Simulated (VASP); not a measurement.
Set up this calculation in VASP 6.6.1, as the native input.

- Task: single point
- Functional: PBE
- Potentials or basis: VASP PAW PBE potentials, release 64 (B, As)
- Cutoff: 520 eV
- k mesh: 2 × 2 × 2, shifted
- Occupations: fermi-dirac, width 0.02 eV
- Spin: no spin polarisation
- Dipole correction: no
- Further INCAR settings: LREAL = Auto; ALGO = Normal; EDIFF = 1e-06; NBANDS = 46

The structure of BAs lies in POSCAR:

```
BAs
1.0
    4.6746960000      0.0000000000      4.6746960000
    4.6746960000      4.6746960000      0.0000000000
    0.0000000000      4.6746960000      4.6746960000
B As
8 8
Direct
   -0.0130837385      0.0095519580      0.0035984158
   -0.0041496816      0.5091352464     -0.0032724053
    0.4878191010      0.0014858720      0.0053055856
    0.4917344358      0.5080484378      0.0043735464
   -0.0070287993      0.0082288773      0.4998989239
   -0.0022470980      0.4987454799      0.4985811912
    0.4915379524      0.0166302793      0.4941856112
    0.4918840712      0.4979659640      0.5176363340
    0.3672670907      0.3841330003      0.3775090402
    0.3649057607      0.8793764343      0.3840941743
    0.8625816524      0.3828706722      0.3742162057
    0.8737913653      0.8782502648      0.3798629900
    0.3693064747      0.3753447283      0.8929018058
    0.3660146029      0.8815182848      0.8705922267
    0.8665779550      0.3788534057      0.8791620888
    0.8620313492      0.8783419285      0.8753321072
```

This cell differs from its parent crystal: dynamics (npt langevin) at 200 K, volume x 1.0, from the last frame before.

One way to write it, as run:

INCAR

```
PREC = Accurate
ENCUT = 520
EDIFF = 1E-6
ISMEAR = -1
SIGMA = 0.02
LREAL = Auto
LASPH = T
NELM = 80
ALGO = Normal
ISIF = 2
LWAVE = F
LCHARG = F
GGA = PE
NBANDS = 46
```

KPOINTS

```
Automatic mesh
0
Gamma
  2 2 2
  0.5 0.5 0.5
```

Potentials or basis: VASP PAW PBE potentials, release 64 (B, As).

Run with:

```console
$ cat potpaw_PBE.64/B/POTCAR potpaw_PBE.64/As/POTCAR > POTCAR
$ mpirun -np 1 vasp_std > vasp.out
```

Results of the run:

The pressure is 14.3 GPa. The largest force is 1.131 eV/Å. The band gap on the k mesh is 1.88 eV.

Caveat: the k points lie up to 0.58 Å⁻¹ apart; the atoms stand as in a frame of molecular dynamics; a shifted mesh leaves out Γ, where band edges can lie; forces of over 1 eV/Å act on the atoms, so gaps and moduli don't describe the material at rest.

Wall time 8.8 min on 1 thread of Intel Xeon 8259CL, with other jobs on the host, peak memory 0.39 GiB.
